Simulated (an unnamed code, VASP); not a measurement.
**Two plane-wave programs on C**

INCAR

```
  PREC = Accurate
  ENCUT = 520
  EDIFF = 1E-6
  ISMEAR = 0
  SIGMA = 0.05
  LREAL = F
  LASPH = T
  NELM = 80
  ALGO = Normal
  ISIF = 2
  LWAVE = F
  LCHARG = F
  GGA = CA
  NBANDS = 11
```

The input KPOINTS:

```
regular mesh
0
Gamma
  12 12 12
```

POSCAR

```
C
1.0
    0.0000000000      1.8381921668      1.6293735366
    1.8381921668      0.0000000000      1.6293735366
    1.8381921668      1.8381921668      0.0000000000
C
2
Direct
    0.5000000000      0.5000000000      0.5000000000
    0.7500000000      0.7500000000      0.7500000000
```

Input for the unnamed code:

```yaml
crystal:
  lattice:
    - [0.0, 1.8381921668, 1.6293735366]
    - [1.8381921668, 0.0, 1.6293735366]
    - [1.8381921668, 1.8381921668, 0.0]
  atoms:
    - { symbol: C, position: [0.5, 0.5, 0.5] }
    - { symbol: C, position: [0.75, 0.75, 0.75] }
basis:
  ecutwfc: 520.0
kpoints:
  mp_grid: { grid: [12, 12, 12] }
hamiltonian:
  xc: lda
  pseudopotentials: { kind: paw, paw: { folder: soft_1 } }
scf:
  occupations: { method: gaussian, width: 0.05 }
output:
  forces: true
  stress: true
  eigenvalues: true
```

Alike in both runs: task single point; functional LDA; k mesh 12 × 12 × 12; occupations gaussian, width 0.05 eV; no spin polarisation.

|  | VASP | unnamed code |
| --- | --- | --- |
| version | VASP 6.6.1 | unnamed code |
| potentials or method | VASP PAW LDA potentials, release 64 (C), cutoff 520 eV | scalar-relativistic, plane waves, PAW |
| valence electrons in the cell | 8 | 8 |

```tsv
	VASP	unnamed code	unnamed code less VASP
gap on the k mesh at the Fermi level (eV)	1.23	1.24	+0.012
least direct gap on the mesh (eV)	3.70	3.70	-0.002
pressure (GPa)	1.8	0.1	-1.67
traceless stress, the component that is largest in VASP (GPa)	67.03	67.16	+0.134
```

LDA's correlation is that of Perdew and Zunger in VASP and of Perdew and Wang (1992) in the unnamed code.

Time and hardware:

|  | unnamed code | VASP |
| --- | --- | --- |
| wall time | 1.1 s | not given |
| run on | 1 thread | 1 core |
| processor | Arm Neoverse V2 | Intel Xeon 6975P-C |
| launch command | `dft run input.yaml --threads 1 --pin off --max-ram 2048MiB --backend cpu --events-out ev --progress --plain --runs-dir out` | `mpirun -np 1 vasp_std > vasp.out` |

Each time is that of a single run on a shared host, so it is rough. A run may also have computed things that aren't shown. The unnamed code was a development build. These times show the scale of the cost.
